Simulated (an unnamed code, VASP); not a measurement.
SiO2 in VASP and in the unnamed code

```
CELL_PARAMETERS angstrom
5.06052 0.00000 0.00000
-2.53026 4.38254 0.00000
0.00000 0.00000 5.54135
ATOMIC_POSITIONS crystal
Si 0.00000 0.50000 0.33333
Si 0.50000 0.50000 0.66667
Si 0.50000 0.00000 0.00000
O 0.58279 0.79139 0.83333
O 0.79139 0.58279 0.50000
O 0.79139 0.20861 0.16667
O 0.41721 0.20861 0.83333
O 0.20861 0.41721 0.50000
O 0.20861 0.79139 0.16667
```

Alike in both runs: task relaxation of cell and atoms; functional PBEsol; k mesh 6 × 6 × 4; occupations gaussian, width 0.02 eV; no spin polarisation.

|  | VASP | unnamed code |
| --- | --- | --- |
| version | VASP 6.6.1 | unnamed code |
| potentials or method | VASP PAW PBE potentials, release 64 (Si, O) | scalar-relativistic, plane waves, PAW |
| plane-wave cutoff (eV) | 600 | 420 |
| valence electrons in the cell | 48 | 48 |

The unnamed code gave:

| Quantity | Value |
| --- | --- |
| gap on the k mesh at the Fermi level, each at its own relaxed structure (eV) | 5.55 |
| relaxed volume (Å³/atom) | 13.80 |
| relaxed length of the cell vector where the two differ most in proportion (Å) | 5.559 |

What did VASP give for the same quantities?

gap on the k mesh at the Fermi level, each at its own relaxed structure (eV): 5.54; relaxed volume (Å³/atom): 13.83; relaxed length of the cell vector where the two differ most in proportion (Å): 5.563.

VASP's potentials were made for PBE, not for PBEsol.

Time and hardware:

- unnamed code: 35 s of wall time on 2 threads of an Intel Xeon Platinum 8259CL (Skylake/Cascade Lake), started by `dft run input.yaml --threads 2 --pin off --max-ram 5120MiB --backend cpu --events-out ev --progress --plain --runs-dir out`.

Each run was timed once on a shared host, so it is rough. The unnamed code's time covers its whole relaxation, of 7 steps. The unnamed code was a development build. These times show the scale of the cost.
